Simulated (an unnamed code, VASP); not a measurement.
**One calculation of B, two programs**

```xyz
2
Lattice="-2.5264 2.7167 0.8181 2.7167 -2.5264 0.8181 2.0181 2.0181 -0.4695" Properties=species:S:1:pos:R:3 pbc="T T T"
B     2.3603   -2.1700    0.8181
B     0.1498    2.0586    0.5833
```

Alike in both runs: task single point; functional LDA; k mesh 22 × 22 × 13; occupations fermi-dirac, width 0.1 eV; no spin polarisation.

|  | VASP | unnamed code |
| --- | --- | --- |
| version | VASP 6.6.1 | unnamed code |
| potentials or method | VASP PAW LDA potentials, release 64 (B), cutoff 520 eV | plane waves (420 eV) with PAW, scalar-relativistic |
| valence electrons in the cell | 6 | 6 |

|  | VASP | unnamed code | unnamed code less VASP |
| --- | --- | --- | --- |
| pressure (GPa) | -13.6 | -13.7 | -0.10 |
| traceless stress, the component that is largest in VASP (GPa) | -11.48 | -11.53 | -0.054 |

LDA's correlation is that of Perdew and Zunger in VASP and of Perdew and Wang (1992) in the unnamed code.

How long it took:

|  | VASP | unnamed code |
| --- | --- | --- |
| wall time | not given | 6.8 s |
| run on | 1 core | 2 threads |
| processor | Intel Xeon 6975P-C (Granite Rapids) | Arm Neoverse V1 |
| launch command | `mpirun -np 1 vasp_std > vasp.out` | not recorded |

Each run was timed once on a shared host, so it is rough. A time includes anything else that the run computed. The unnamed code was a development build.
